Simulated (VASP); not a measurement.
Write the native input for VASP 6.6.1 that does the following.

```yaml
Task: relaxation of shape and atoms at fixed volume
Functional: PBEsol
Potentials_or_basis: VASP PAW PBE potentials, release 64 (Bi_d, Te)
Cutoff: 600 eV
k_mesh: 12 × 12 × 12
Occupations: gaussian, width 0.1 eV
Spin: no spin polarisation
Dipole_correction: no
Further_INCAR_settings: ALGO = Normal; EDIFF = 1e-06; IBRION = 2; EDIFFG = -0.01; NSW = 50; ISIF = 4
```

The structure of BiTe lies in POSCAR:

```
BiTe
1.0
    2.3750100829      1.3712127107      3.1628345862
   -2.3750100829      1.3712127107      3.1628345862
    0.0000000000     -2.7424254213      3.1628345862
Bi Te
1 1
Direct
    0.5000000000      0.5000000000      0.5000000000
    0.0000000000      0.0000000000      0.0000000000
```

The input as run:

INCAR

```
ALGO = Normal ; EDIFF = 1E-6
EDIFFG = -0.01 ; ENCUT = 600
GGA = PS ; IBRION = 2
ISIF = 4 ; ISMEAR = 0
LASPH = T ; LCHARG = F
LREAL = F ; LWAVE = F
NELM = 100 ; NSW = 50
PREC = Accurate ; SIGMA = 0.1
```

KPOINTS

```
k-points
0
Gamma
  12 12 12
```

Potentials or basis: VASP PAW PBE potentials, release 64 (Bi_d, Te).

Command:

```bash
$ cat potpaw_PBE.64/Bi_d/POTCAR potpaw_PBE.64/Te/POTCAR > POTCAR
$ mpirun -np 1 vasp_std > vasp.out
```

It gave:

```json
{"Energy gained by relaxing": "1.1 meV/atom", "Ionic steps": "4", "Pressure after relaxing": "1.5 GPa", "Band gap on the k mesh": "zero (an odd number of electrons rules out a gap without spin polarisation)"}
```

Caveat: the PAW data sets were made with another functional, which shifts forces and pressure a little; spin-orbit coupling is left out, which moves the levels of the heavy elements; an odd number of electrons without spin polarisation forces a metal; a magnetic or distorted state may lie lower.

It took 3.8 min on 1 thread of AMD EPYC 9R45 96-Core Processor (Zen 5) (shared host), peak memory 0.35 GiB.
